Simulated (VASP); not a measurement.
# Nb (Im-3m) in VASP: notebook

Runs on Nb. Level: r2SCAN. Tasks: relaxation of cell and atoms, single point.

Everything below comes from runs of VASP 6.6.1. Logs are shortened: lines on timing, memory, paths and dates and some standing lists are left out, and cuts for length are marked.

**1. The cell of the first run**

The structure is cubic, space group Im-3m (No. 229). The conventional cell has a = 3.328 Å, b = 3.328 Å, c = 3.328 Å, α = 90.00°, β = 90.00°, γ = 90.00°. Within 3.8 Å of Nb (site symmetry m-3m) lie 14 Nb at 2.88 to 3.33 Å.

**2. Relaxation of cell and atoms, r2SCAN**

Contents of POSCAR:

```
Nb
1.0
   -1.6639500000      1.6639500000      1.6639500000
    1.6639500000     -1.6639500000      1.6639500000
    1.6639500000      1.6639500000     -1.6639500000
Nb
1
Direct
    0.0000000000      0.0000000000      0.0000000000
```

Contents of INCAR.step1:

```
  PREC = Accurate
  ENCUT = 550
  ISMEAR = 1
  SIGMA = 0.02
  LREAL = False
  LASPH = True
  NELM = 120
  GGA = PE
  ALGO = Normal
  EDIFF = 1E-5
  LWAVE = True
  LCHARG = False
  GGA_COMPAT = False
  IBRION = 2
  ISIF = 3
  EDIFFG = -0.005
  NELMIN = 4
  NSW = 100
```

Contents of INCAR.step2:

```
  PREC = Accurate
  ENCUT = 550
  EDIFF = 1E-7
  ISMEAR = 1
  SIGMA = 0.02
  LREAL = False
  LASPH = True
  NELM = 120
  ALGO = Normal
  ISIF = 3
  LWAVE = False
  LCHARG = False
  METAGGA = R2SCAN
  LMIXTAU = True
  IBRION = 2
  NSW = 50
  EDIFFG = -0.03
  ISTART = 1
  GGA_COMPAT = False
  NELMIN = 4
```

Contents of KPOINTS:

```
Automatic mesh
0
Gamma
  9 9 9
```

Potentials or basis: VASP PAW PBE potentials, release 64 (Nb_sv).

Command:

```sh
> cat potpaw_PBE.64/Nb_sv/POTCAR > POTCAR
> cp INCAR.step1 INCAR
> mpirun -np 1 vasp_std > vasp.out
> cp INCAR.step2 INCAR
> mpirun -np 1 vasp_std > vasp.out
```

OUTCAR:

```text
PREC = Accurate
   ENCUT = 550
   EDIFF = 1E-7
   ISMEAR = 1
   LREAL = False
   LASPH = True
   NELM = 120
   ISIF = 3
   METAGGA = R2SCAN
   IBRION = 2
   NSW = 50
   EDIFFG = -0.03
   ISTART = 1
   NELMIN = 4

 ion  position               nearest neighbor table
   1  0.000  0.000  0.000-

  LATTYP: Found a body centered cubic cell.
 ALAT       =     3.3279000000

  Lattice vectors:

 A1 = (  -1.6639500000,   1.6639500000,   1.6639500000)
 A2 = (   1.6639500000,  -1.6639500000,   1.6639500000)
 A3 = (   1.6639500000,   1.6639500000,  -1.6639500000)

Analysis of symmetry for initial positions (statically):
=====================================================================
 Subroutine PRICEL returns:
 Original cell was already a primitive cell.

 Routine SETGRP: Setting up the symmetry group for a
 body centered cubic supercell.

 Subroutine GETGRP returns: Found 48 space group operations
 (whereof 48 operations were pure point group operations)
 out of a pool of 48 trial point group operations.

The static configuration has the point symmetry O_h .

Analysis of symmetry for dynamics (positions and initial velocities):
=====================================================================
 Subroutine PRICEL returns:
 Original cell was already a primitive cell.

 Routine SETGRP: Setting up the symmetry group for a
 body centered cubic supercell.

 Subroutine GETGRP returns: Found 48 space group operations
 (whereof 48 operations were pure point group operations)
 out of a pool of 48 trial point group operations.

The dynamic configuration has the point symmetry O_h .

 Subroutine INISYM returns: Found 48 space group operations
 (whereof 48 operations are pure point group operations),
 and found     1 'primitive' translations

----------------------------------------------------------------------------------------

                                     Primitive cell

  volume of cell :      18.4281

  direct lattice vectors                    reciprocal lattice vectors
    -1.663950000  1.663950000  1.663950000     0.000000000  0.300489798  0.300489798
     1.663950000 -1.663950000  1.663950000     0.300489798  0.000000000  0.300489798
[... 98 lines left out ...]
   ISMEAR =     1;   SIGMA  =   0.02  broadening in eV -4-tet -1-fermi 0-gaus
   EFERMI_NEDOS =   21; number of points for ismear=-14 and -15
   IALGO  =     38    algorithm
   IMIX   =      4    mixing-type and parameters
     AMIX     =   0.40;   BMIX     =  1.00
     AMIX_MAG =   1.60;   BMIX_MAG =  1.00
  volume/ion in A,a.u.               =      18.43       124.36
  Fermi-wavevector in a.u.,A,eV,Ry     =   1.457345  2.753983 28.896790  2.123854
  Thomas-Fermi vector in A             =   2.574157
   LORBIT       =      0    0 simple, 1 ext, 2 COOP (PROOUT), +10 PAW based schemes
   METAGGA = R2SCAN    functional components
   LHFCALC =     F    Hartree Fock is set to
   AEXX    =    0.0000 exact exchange contribution
   IVDW    =     0    specifies the selected vdW correction
   LEPSILON=     F    determine dielectric tensor
   LRPA    =     F    only Hartree local field effects (RPA)
 conjugate gradient relaxation of ions
 non-spin polarized calculation
 Methfessel and Paxton  Order N= 1 SIGMA  =   0.02
  energy-cutoff  :      550.00
  volume of cell :       18.43
 maximum number of plane-waves:       559
 NGX is ok and might be reduce to    24

--------------------------------------- Ionic step        1  -------------------------------------------

 number of electron      12.9999999 magnetization

 Free energy of the ion-electron system (eV)
  ---------------------------------------------------
  ext. energy  EPLUGINS =         0.00000000
  ---------------------------------------------------
  free energy    TOTEN  =       -24.84483647 eV

  energy without entropy =      -24.84472875  energy(sigma->0) =      -24.84480056

------------------------ aborting loop because EDIFF is reached ----------------------------------------

  FORCE on cell =-STRESS in cart. coord.  units (eV):
  Direction    XX          YY          ZZ          XY          YZ          ZX
  --------------------------------------------------------------------------------------
  -------------------------------------------------------------------------------------
  Total       -0.4678152     -0.4678152     -0.4678152      0.0000000      0.0000000      0.0000000
  in kB      -40.6728029    -40.6728029    -40.6728029      0.0000000      0.0000000      0.0000000
  external PRESSURE =     -40.6728029 kB  Pullay stress =       0.0000000 kB
[... 57 lines left out ...]
--------------------------------------- Ionic step        3  -------------------------------------------

 number of electron      13.0000000 magnetization

 Free energy of the ion-electron system (eV)
  ---------------------------------------------------
  ext. energy  EPLUGINS =         0.00000000
  ---------------------------------------------------
  free energy    TOTEN  =       -24.85009347 eV

  energy without entropy =      -24.85005733  energy(sigma->0) =      -24.85008143

 E-fermi :  11.0919     XC(G=0): -13.6270

 val. band max:       11.0778164120   @ k =   0.2222   0.0000   0.0000
 cond. band min:      11.0932312806   @ k =  -0.2222   0.2222   0.1111
 fundamental gap:      0.0154148686
 Fermi energy:        11.0918682548

 k-point     1 :       0.0000    0.0000    0.0000
  band No.  band energies     occupation
      1     -45.0219      2.00000
      2     -19.5610      2.00000
      3     -19.5610      2.00000
      4     -19.5610      2.00000
      5       4.8518      2.00000
      6      11.5829      0.00000
      7      11.5829      0.00000
      8      11.5829      0.00000
      9      14.6986      0.00000
     10      14.6986      0.00000
[... 287 lines left out ...]
 k-point    24 :      -0.4444   -0.4444    0.1111
  band No.  band energies     occupation
      1     -44.7076      2.00000
      2     -20.8562      2.00000
      3     -20.2372      2.00000
      4     -19.7884      2.00000
      5       8.2530      2.00000
      6      10.2684      2.00000
      7      10.6309      2.00000
      8      13.6135      0.00000
      9      16.5502      0.00000
     10      19.5090      0.00000

 [... further k-points ...]

------------------------ aborting loop because EDIFF is reached ----------------------------------------

  FORCE on cell =-STRESS in cart. coord.  units (eV):
  Direction    XX          YY          ZZ          XY          YZ          ZX
  --------------------------------------------------------------------------------------
  -------------------------------------------------------------------------------------
  Total        0.0170923      0.0170923      0.0170923      0.0000000      0.0000000     -0.0000000
  in kB        1.5205698      1.5205698      1.5205698      0.0000000      0.0000000     -0.0000000
  external PRESSURE =       1.5205698 kB  Pullay stress =       0.0000000 kB
[... 16 lines left out ...]
  FREE ENERGIE OF THE ION-ELECTRON SYSTEM (eV)
  ---------------------------------------------------
  free  energy   TOTEN  =       -24.8500934742 eV

  energy  without entropy=      -24.8500573271  energy(sigma->0) =      -24.85008143

 reached required accuracy - stopping structural energy minimisation
```

OSZICAR.step1:

```text
N       E                     dE             d eps       ncg     rms          rms(c)
DAV:   1     0.118509382420E+03    0.11851E+03   -0.77466E+03   700   0.135E+03
DAV:   2    -0.524450832307E+01   -0.12375E+03   -0.12098E+03   738   0.457E+02
DAV:   3    -0.102929815329E+02   -0.50485E+01   -0.47933E+01  1052   0.785E+01
[... 78 lines left out ...]
       N       E                     dE             d eps       ncg     rms          rms(c)
DAV:   1    -0.102234304382E+02   -0.64782E-06   -0.17450E-05   356   0.753E-02    0.560E-03
DAV:   2    -0.102234302158E+02    0.22239E-06   -0.15715E-06   356   0.227E-02    0.197E-03
DAV:   3    -0.102234300664E+02    0.14942E-06   -0.25694E-07   356   0.868E-03    0.811E-04
DAV:   4    -0.102234300827E+02   -0.16323E-07   -0.86191E-08   356   0.448E-03
  12 F= -.10223430E+02 E0= -.10223285E+02  d E =-.868341E-06
```

Run time: 2 min. Hardware: 1 thread of Intel Xeon (Emerald Rapids), shared host; peak memory 0.15 GiB.

What came out:

* Free energy: -24.8501 eV
* Relaxed volume: 18.01 Å³/atom
* Relaxed cell: a = 2.860 Å, b = 2.860 Å, c = 2.860 Å, α = 109.47°, β = 109.47°, γ = 109.47°
* Space group after relaxing (to 0.1 Å): Im-3m (No. 229)
* Energy gained by relaxing: 5.3 meV/atom
* Ionic steps: 3
* Pressure after relaxing: 0.2 GPa
* Band gap on the k mesh: zero (an odd number of electrons rules out a gap without spin polarisation)

The path:
| step | energy change (eV) | largest force (eV/Å) | pressure (GPa) | volume (Å³) |
| --- | --- | --- | --- | --- |
| 1 | 0.0000 | 0.0000 | -4.07 | 18.43 |
| 2 | 0.0142 | 0.0000 | 7.97 | 17.21 |
| 3 | -0.0053 | 0.0000 | 0.15 | 18.01 |

Final structure:
```
Nb
1.0
    -1.65126    1.65126    1.65126
     1.65126   -1.65126    1.65126
     1.65126    1.65126   -1.65126
Nb
1
Direct
  0.00000 0.00000 0.00000
```

Levels at points of the mesh, in eV from the Fermi level:
```csv
k point,band 2,band 3,band 4,band 5,band 6,band 7,band 8,band 9,band 10
"(0.00, 0.00, 0.00)",-30.65,-30.65,-30.65,-6.24,0.49,0.49,0.49,3.61,3.61
```

Caveat: the PAW data sets were made with another functional, which shifts forces and pressure a little.

**3. Single point, r2SCAN**

This run uses another cell than the first one, of 18.05 Å³/atom.

Contents of POSCAR:

```
Nb
1.0
   -1.6524198467      1.6524198467      1.6524198467
    1.6524198467     -1.6524198467      1.6524198467
    1.6524198467      1.6524198467     -1.6524198467
Nb
1
Direct
    0.0000000000      0.0000000000      0.0000000000
```

Contents of INCAR.step1:

```
PREC = Accurate ; ENCUT = 550
ISMEAR = 1 ; SIGMA = 0.02
LREAL = F ; LASPH = T
NELM = 120 ; NBANDS = 12
GGA = PE ; ALGO = Normal
EDIFF = 1E-5 ; LWAVE = T
LCHARG = F ; GGA_COMPAT = F
```

Contents of INCAR.step2:

```
PREC = Accurate ; ENCUT = 550
EDIFF = 1E-6 ; ISMEAR = 1
SIGMA = 0.02 ; LREAL = F
LASPH = T ; NELM = 120
ALGO = Normal ; ISIF = 2
LWAVE = F ; LCHARG = F
METAGGA = R2SCAN ; LMIXTAU = T
NBANDS = 12 ; ISTART = 1
GGA_COMPAT = F
```

Contents of KPOINTS:

```
regular mesh
0
Gamma
  9 9 9
```

Potentials or basis: VASP PAW PBE potentials, release 64 (Nb_sv).

Command:

```sh
> cat potpaw_PBE.64/Nb_sv/POTCAR > POTCAR
> cp INCAR.step1 INCAR
> mpirun -np 1 vasp_std > vasp.out
> cp INCAR.step2 INCAR
> mpirun -np 1 vasp_std > vasp.out
```

Run time: 25 s. Hardware: 1 thread of Intel Xeon 8481C, shared host; peak memory 0.15 GiB.

It converged, with:

- Free energy: -24.8500 eV
- Pressure: -0.2 GPa
- Band gap on the k mesh: zero (an odd number of electrons rules out a gap without spin polarisation)

Levels at points of the mesh, in eV from the Fermi level:
| k point | band 3 | band 4 | band 5 | band 6 | band 7 | band 8 | band 9 | band 10 |
| --- | --- | --- | --- | --- | --- | --- | --- | --- |
| (0.00, 0.00, 0.00) | -30.66 | -30.66 | -6.24 | 0.49 | 0.49 | 0.49 | 3.60 | 3.60 |

Caveat: the PAW data sets were made with another functional, which shifts forces and pressure a little.
